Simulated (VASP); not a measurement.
# GaN (P6_3mc) in VASP: single point with PBE

Aim: the single point of GaN with PBE.

All numbers are computed with VASP 6.6.1; they aren't measurements. Logs are shortened: lines on timing, memory, paths and dates and some standing lists are left out, and cuts for length are marked.

### 1 The cell of the first run

It takes space group P6_3mc (No. 186, hexagonal). The conventional cell has a = 3.219 Å, b = 3.219 Å, c = 5.244 Å, α = 90.00°, β = 90.00°, γ = 120.00°. Within 2.6 Å of Ga (site symmetry 3m) lie 4 N at 1.97 to 1.98 Å. Within 2.6 Å of N (site symmetry 3m) lie 4 Ga at 1.97 to 1.98 Å.

### 2 Single point, PBE

Input file INCAR:

```
ALGO     = Normal         # electronic algorithm
EDIFF    = 1E-6           # SCF threshold, eV
ENCUT    = 600            # plane-wave cutoff, eV
GGA      = PE             # functional
GGA_COMPAT= F            
ISIF     = 2              # what is computed and relaxed
ISMEAR   = 0              # smearing method
LASPH    = T              # aspherical terms in the spheres
LCHARG   = F              # write CHGCAR
LREAL    = F              # projectors in reciprocal space
LWAVE    = F              # write WAVECAR
NBANDS   = 26             # bands
NELM     = 120            # most SCF steps
PREC     = Accurate       # precision mode
SIGMA    = 0.02           # smearing width, eV
```

Input file KPOINTS:

```
k-points
0
Gamma
  12 12 6
```

Input file POSCAR:

```
GaN
1.0
    3.2186220964      0.0000000000      0.0000000000
   -1.6093110482      2.7874085006      0.0000000000
    0.0000000000      0.0000000000      5.2435440906
Ga N
2 2
Direct
    0.3333333333      0.6666666667      0.0001330967
    0.6666666667      0.3333333333      0.5001330967
    0.3333333333      0.6666666667      0.3768669033
    0.6666666667      0.3333333333      0.8768669033
```

Potentials or basis: VASP PAW PBE potentials, release 64 (Ga_d, N).

The run is started by

```console
cat potpaw_PBE.64/Ga_d/POTCAR potpaw_PBE.64/N/POTCAR > POTCAR
mpirun -np 1 vasp_std > vasp.out
```

OUTCAR:

```text
EDIFF = 1E-6
   ENCUT = 600
   GGA = PE
   ISIF = 2
   ISMEAR = 0
   LASPH = T
   LREAL = F
   NELM = 120
   PREC = Accurate

 ion  position               nearest neighbor table
   1  0.333  0.667  0.000-   4 1.97   4 1.97   4 1.97   3 1.98
   2  0.667  0.333  0.500-   3 1.97   3 1.97   3 1.97   4 1.98
   3  0.333  0.667  0.377-   2 1.97   2 1.97   2 1.97   1 1.98
   4  0.667  0.333  0.877-   1 1.97   1 1.97   1 1.97   2 1.98

  LATTYP: Found a hexagonal cell.
 ALAT       =     3.2186220964
 C/A-ratio  =     1.6291269784

  Lattice vectors:

 A1 = (   3.2186220964,   0.0000000000,   0.0000000000)
 A2 = (  -1.6093110482,   2.7874085006,   0.0000000000)
 A3 = (   0.0000000000,   0.0000000000,   5.2435440906)

Analysis of symmetry for initial positions (statically):
=====================================================================
 Subroutine PRICEL returns:
 Original cell was already a primitive cell.

 Routine SETGRP: Setting up the symmetry group for a
 hexagonal supercell.

 Subroutine GETGRP returns: Found 12 space group operations
 (whereof  6 operations were pure point group operations)
 out of a pool of 24 trial point group operations.

The static configuration has the point symmetry C_3v.
 The point group associated with its full space group is C_6v.

Analysis of symmetry for dynamics (positions and initial velocities):
=====================================================================
 Subroutine PRICEL returns:
 Original cell was already a primitive cell.

 Routine SETGRP: Setting up the symmetry group for a
 hexagonal supercell.

 Subroutine GETGRP returns: Found 12 space group operations
 (whereof  6 operations were pure point group operations)
 out of a pool of 24 trial point group operations.

The dynamic configuration has the point symmetry C_3v.
 The point group associated with its full space group is C_6v.

 Subroutine INISYM returns: Found 12 space group operations
 (whereof  6 operations are pure point group operations),
 and found     1 'primitive' translations

----------------------------------------------------------------------------------------

                                     Primitive cell

  volume of cell :      47.0431
[... 88 lines left out ...]
   LNONCOLLINEAR =      F non collinear calculations
   LSORBIT =      F    spin-orbit coupling
   LASPH  =      T    aspherical Exc in radial PAW
   ENCUT  =  600.0 eV  44.10 Ry    6.64 a.u.   6.43  6.43 10.47*2*pi/ulx,y,z
   NELM   =    120;   NELMIN=  2; NELMDL= -5     # of ELM steps
   EDIFF  = 0.1E-05   stopping-criterion for ELM
   LREAL  =      F    real-space projection
   EDIFFG = 0.1E-04   stopping-criterion for IOM
   NSW    =      0    number of steps for IOM
   IBRION =     -1    ionic relax: 0-MD 1-quasi-New 2-CG
   NFREE  =      0    steps in history (QN), initial steepest desc. (CG)
   ISIF   =      2    stress and relaxation
   ISYM   =      2    0-nonsym 1-usesym 2-fastsym
   POTIM  = 0.5000    time-step for ionic-motion
   TEBEG  =    0.0;   TEEND  =   0.0 temperature during run
   PSTRESS=    0.0 pullay stress
   NELECT =      36.0000    total number of electrons
   NUPDOWN=      -1.0000    fix difference up-down
   EMIN   =  10.00;   EMAX   =-10.00  energy-range for DOS
   EFERMI =   0.00;   METHOD = LEGACY
   ISMEAR =     0;   SIGMA  =   0.02  broadening in eV -4-tet -1-fermi 0-gaus
   EFERMI_NEDOS =   21; number of points for ismear=-14 and -15
   IALGO  =     38    algorithm
   IMIX   =      4    mixing-type and parameters
     AMIX     =   0.40;   BMIX     =  1.00
     AMIX_MAG =   1.60;   BMIX_MAG =  1.00
  volume/ion in A,a.u.               =      11.76        79.37
  Fermi-wavevector in a.u.,A,eV,Ry     =   1.497421  2.829715 30.507917  2.242269
  Thomas-Fermi vector in A             =   2.609311
   LORBIT       =      0    0 simple, 1 ext, 2 COOP (PROOUT), +10 PAW based schemes
   GGA     = PE    functional components
   LHFCALC =     F    Hartree Fock is set to
   AEXX    =    0.0000 exact exchange contribution
   IVDW    =     0    specifies the selected vdW correction
   LEPSILON=     F    determine dielectric tensor
   LRPA    =     F    only Hartree local field effects (RPA)
 non-spin polarized calculation
 Gauss-broadening in eV      SIGMA  =   0.02
  energy-cutoff  :      600.00
  volume of cell :       47.04
 maximum number of plane-waves:      1591
 NGX is ok and might be reduce to    28

 number of electron      36.0000003 magnetization

 Free energy of the ion-electron system (eV)
  ---------------------------------------------------
  ext. energy  EPLUGINS =         0.00000000
  ---------------------------------------------------
  free energy    TOTEN  =       -24.33085672 eV

  energy without entropy =      -24.33085672  energy(sigma->0) =      -24.33085672

 E-fermi :   5.1519     XC(G=0): -11.5139

 val. band max:        5.0062190242   @ k =   0.0000   0.0000   0.0000
 cond. band min:       6.7206815621   @ k =   0.0000   0.0000   0.0000
 fundamental gap:      1.7144625379
 Fermi energy:         5.1519129003

 k-point     1 :       0.0000    0.0000    0.0000
  band No.  band energies     occupation
      1     -10.7278      2.00000
      2      -9.9053      2.00000
      3      -8.4145      2.00000
      4      -8.4002      2.00000
      5      -8.4002      2.00000
      6      -8.3444      2.00000
[... 685 lines left out ...]
     25      16.1654      0.00000
     26      17.8765      0.00000

 [... further k-points ...]

------------------------ aborting loop because EDIFF is reached ----------------------------------------

  FORCE on cell =-STRESS in cart. coord.  units (eV):
  Direction    XX          YY          ZZ          XY          YZ          ZX
  --------------------------------------------------------------------------------------
  -------------------------------------------------------------------------------------
  Total       -0.0128018     -0.0128018     -0.0029984      0.0000000      0.0000000      0.0000000
  in kB       -0.4360013     -0.4360013     -0.1021179      0.0000000      0.0000000      0.0000000
  external PRESSURE =      -0.3247068 kB  Pullay stress =       0.0000000 kB

 VOLUME and BASIS-vectors are now :
 -----------------------------------------------------------------------------
  energy-cutoff  :      600.00
  volume of cell :       47.04
      direct lattice vectors                 reciprocal lattice vectors
     3.218622096  0.000000000  0.000000000     0.310691958  0.179378085  0.000000000
    -1.609311048  2.787408501  0.000000000     0.000000000  0.358756171  0.000000000
     0.000000000  0.000000000  5.243544091     0.000000000  0.000000000  0.190710707

 POSITION                                       TOTAL-FORCE (eV/Angst)
 -----------------------------------------------------------------------------------
     -0.00000      1.85827      0.00070        -0.000000     -0.000000      0.000206
      1.60931      0.92914      2.62247         0.000000      0.000000      0.000206
     -0.00000      1.85827      1.97612        -0.000000      0.000000     -0.000206
      1.60931      0.92914      4.59789         0.000000     -0.000000     -0.000206
 -----------------------------------------------------------------------------------
    total drift:                                0.000000      0.000001     -0.000066

  FREE ENERGIE OF THE ION-ELECTRON SYSTEM (eV)
  ---------------------------------------------------
  free  energy   TOTEN  =       -24.3308567214 eV

  energy  without entropy=      -24.3308567214  energy(sigma->0) =      -24.33085672
```

stdout:

```text
POSCAR found type information on POSCAR GaN
 POSCAR found :  2 types and       4 ions
 scaLAPACK will be used
 LDA part: xc-table for (Slater+PW92), standard interpolation
 POSCAR, INCAR and KPOINTS ok, starting setup
 FFT: planning ... GRIDC
 FFT: planning ... GRID_SOFT
 FFT: planning ... GRID
 WAVECAR not read
 entering main loop
```

It took 2.6 min on 1 thread of Intel Xeon (Emerald Rapids), shared host; peak memory 0.24 GiB.

What came out:

```yaml
Free_energy: -24.3309 eV
Pressure: 0.0 GPa
Band_gap_on_the_k_mesh: 1.71 eV
```
